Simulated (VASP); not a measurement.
O, 1 atom in the cell. The structure is cubic, space group Pm-3m (No. 221). Conventional cell: a = 1.815 Å, b = 1.815 Å, c = 1.815 Å, α = 90.00°, β = 90.00°, γ = 90.00°. Within 2.4 Å of O (site symmetry m-3m) lie 6 O at 1.82 Å. 

- Program: VASP 6.6.1
- Task: single point
- Functional: PBE
- Potentials or basis: VASP PAW PBE potentials, release 64 (O)
- Cutoff: 600 eV
- k mesh: 18 × 18 × 18
- Occupations: fermi-dirac, width 0.1 eV
- Spin: no spin polarisation
- Dipole correction: no
- Further INCAR settings: ALGO = Normal; EDIFF = 1e-06; NBANDS = 9

Potentials or basis: VASP PAW PBE potentials, release 64 (O).

Launch:

```console
$ cat potpaw_PBE.64/O/POTCAR > POTCAR
$ mpirun -np 1 vasp_std > vasp.out
```

Hardware: 1 thread of Intel Xeon 8481C, with other jobs on the host.

Q: Estimate the wall time of this run.

A: Run time: 5.9 s on 1 thread of Intel Xeon 8481C, on a shared host, peak memory 0.12 GiB. Counts: scf iterations 10, k points 220.
